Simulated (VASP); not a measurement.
FeSb:

```
Fe Sb
1.0
     3.70508    0.00000    0.00000
    -1.85254    3.20869    0.00000
     0.00000    0.00000    4.68154
Fe Sb
2 2
Direct
  0.00000 0.00000 0.00000
  0.00000 0.00000 0.50000
  0.33333 0.66667 0.25000
  0.66667 0.33333 0.75000
```

Base run:

```yaml
Program: VASP 6.6.1
Functional: LDA
Potentials_or_basis: VASP PAW LDA potentials, release 64 (Fe, Sb)
Cutoff: 520 eV
k_mesh: 8 × 8 × 6
Occupations: fermi-dirac, width 0.1 eV
Spin: no spin polarisation
```

Its results: pressure 33.6 GPa.

The run is repeated on the same cell with these changes: spin from no spin polarisation to collinear spin, ferromagnetic start; further incar settings from ALGO = Normal; EDIFF = 1e-06; NBANDS = 21 to ALGO = Normal; EDIFF = 1e-06; NBANDS = 25. What comes out?

Pressure 34.2 GPa; net moment 1.14 μB per cell; site moments Fe +0.60; Sb -0.03 μB.

Caveats: the cell stands under pressure; the run started ferromagnetic, and an antiferromagnetic order may lie lower in energy (at least some runs).

Run times: of two timed runs behind this (LDA single point; inputs of 4 atoms), the shorter took 68 s of wall time and the longer 2.7 min, on one MPI rank of Intel Xeon Platinum 8175M (Skylake/Cascade Lake). Launch command: `mpirun -np 1 vasp_std > vasp.out`. The hosts were shared with other jobs.
